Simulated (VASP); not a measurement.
Wanted: the native input for a VASP 6.6.1 run.

```
Task                   : single point
Functional             : PBE
Potentials or basis    : VASP PAW PBE potentials, release 64 (Zn, Tl_d)
Cutoff                 : 500 eV
k mesh                 : 5 × 5 × 5
Occupations            : gaussian, width 0.2 eV
Spin                   : no spin polarisation
Dipole correction      : no
Further INCAR settings : ALGO = Normal; EDIFF = 1e-06; NBANDS = 26
```

The structure of Tl2Zn lies in POSCAR:

```
Tl2Zn
1.0
   -2.5636079322      2.5636079322      3.3256043297
    2.5636079322     -2.5636079322      3.3256043297
    2.5636079322      2.5636079322     -3.3256043297
Zn Tl
1 2
Direct
    0.5000000000      0.5000000000      0.0000000000
    0.7500000000      0.2500000000      0.5000000000
    0.2500000000      0.7500000000      0.5000000000
```

The cell was generated, and may not be a known phase.

The input as run:

INCAR

```
PREC     = Accurate       # precision mode
ENCUT    = 500            # plane-wave cutoff, eV
EDIFF    = 1E-6           # SCF threshold, eV
ISMEAR   = 0              # smearing method
SIGMA    = 0.2            # smearing width, eV
LREAL    = F              # projectors in reciprocal space
LASPH    = T              # aspherical terms in the spheres
NELM     = 120            # most SCF steps
ALGO     = Normal         # electronic algorithm
ISIF     = 2              # what is computed and relaxed
LWAVE    = F              # write WAVECAR
LCHARG   = T              # write CHGCAR
GGA      = PE             # functional
LELF     = T              # ELF
LVHAR    = T            
NBANDS   = 26             # bands
GGA_COMPAT= F
```

KPOINTS

```
regular mesh
0
Gamma
  5 5 5
```

Potentials or basis: VASP PAW PBE potentials, release 64 (Zn, Tl_d).

Run with:

```bash
$ cat potpaw_PBE.64/Zn/POTCAR potpaw_PBE.64/Tl_d/POTCAR > POTCAR
$ mpirun -np 1 vasp_std > vasp.out
```

Results of the run:

The pressure is -0.2 GPa and the band gap on the k mesh is zero (bands 19 and 20 overlap by 2.68 eV).

Caveat: spin-orbit coupling is left out, which moves the levels of the heavy elements.

Wall time 27 s on 1 thread of Intel(R) Xeon(R) Platinum 8375C CPU @ 2.90GHz (Ice Lake), on a shared host, peak memory 0.21 GiB.
